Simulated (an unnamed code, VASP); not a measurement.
**One calculation of MoW7, two programs**

The input INCAR:

```
PREC     = Accurate       # precision mode
ENCUT    = 600            # plane-wave cutoff, eV
EDIFF    = 1E-7           # SCF threshold, eV
ISMEAR   = 0              # smearing method
SIGMA    = 0.1            # smearing width, eV
LREAL    = False          # projectors in reciprocal space
LASPH    = True           # aspherical terms in the spheres
NELM     = 100            # most SCF steps
ALGO     = Fast           # electronic algorithm
ISIF     = 3              # what is computed and relaxed
LWAVE    = False          # write WAVECAR
LCHARG   = False          # write CHGCAR
GGA      = PE             # functional
IBRION   = 2              # ionic algorithm
NSW      = 80             # ionic steps
EDIFFG   = -0.001         # ionic threshold
```

The input KPOINTS:

```
regular mesh
0
Gamma
  8 8 8
```

File POSCAR:

```
MoW7
1.0
   -3.1801028217      3.1801028217      3.1801028217
    3.1801028217     -3.1801028217      3.1801028217
    3.1801028217      3.1801028217     -3.1801028217
Mo W
1 7
Direct
    0.0000000000      0.0000000000      0.0000000000
    0.5000000000      0.0000000000      0.5000000000
    0.5000000000      0.5000000000      0.5000000000
    0.0000000000      0.5000000000      0.5000000000
    0.0000000000      0.5000000000      0.0000000000
    0.5000000000      0.5000000000      0.0000000000
    0.5000000000      0.0000000000      0.0000000000
    0.0000000000      0.0000000000      0.5000000000
```

Input for the unnamed code:

```yaml
crystal:
  lattice:
    - [-3.1801028217, 3.1801028217, 3.1801028217]
    - [3.1801028217, -3.1801028217, 3.1801028217]
    - [3.1801028217, 3.1801028217, -3.1801028217]
  atoms:
    - { symbol: Mo, position: [0.0, 0.0, 0.0] }
    - { symbol: W, position: [0.5, 0.0, 0.5] }
    - { symbol: W, position: [0.5, 0.5, 0.5] }
    - { symbol: W, position: [0.0, 0.5, 0.5] }
    - { symbol: W, position: [0.0, 0.5, 0.0] }
    - { symbol: W, position: [0.5, 0.5, 0.0] }
    - { symbol: W, position: [0.5, 0.0, 0.0] }
    - { symbol: W, position: [0.0, 0.0, 0.5] }
basis:
  ecutwfc: 420
kpoints:
  mp_grid: { grid: [8, 8, 8] }
hamiltonian:
  xc: pbe
scf:
  occupations: { method: gaussian, width: 0.1 }
output:
  forces: true
  stress: true
  eigenvalues: true
relax:
  adjacent_minimum: "off"
  f_tol: 0.001
  max_steps: 60
  cell: { stress_tol: 0.01 }
```

Alike in both runs: task relaxation of cell and atoms; functional PBE; k mesh 8 × 8 × 8; occupations gaussian, width 0.1 eV; no spin polarisation.

|  | VASP | unnamed code |
| --- | --- | --- |
| version | VASP 6.6.1 | unnamed code |
| potentials or method | VASP PAW PBE potentials, release 64 (Mo_sv, W_sv) | scalar-relativistic, plane waves, PAW |
| plane-wave cutoff (eV) | 600 | 420 |
| valence electrons in the cell | 112 | 112 |

The unnamed code gave:

- gap on the k mesh at the Fermi level, each at its own relaxed structure (eV): none
- relaxed volume (Å³/atom): 16.08
- relaxed length of the cell vector where the two differ most in proportion (Å): 5.508

Which values does VASP return?

gap on the k mesh at the Fermi level, each at its own relaxed structure (eV): none; relaxed volume (Å³/atom): 16.11; relaxed length of the cell vector where the two differ most in proportion (Å): 5.511.

A gap of «none» marks a metal or a gap that the smearing closes.

Neither program's run includes spin-orbit coupling.

Time and hardware:

|  | unnamed code | VASP |
| --- | --- | --- |
| wall time | 22 s | not given |
| run on | 3 threads | 1 core |
| processor | AMD EPYC 7R43 (Zen 3) | Intel Xeon Platinum 8259CL (Skylake/Cascade Lake) |
| launch command | `dft run input.yaml --threads 3 --pin off --max-ram 7680MiB --backend cpu --events-out ev --progress --plain --runs-dir out` | `mpirun -np 1 vasp_std > vasp.out` |

Each time is that of a single run on a shared host, so it is rough. The unnamed code's time covers its whole relaxation, of 2 steps. The unnamed code was a development build. These times show the scale of the cost.
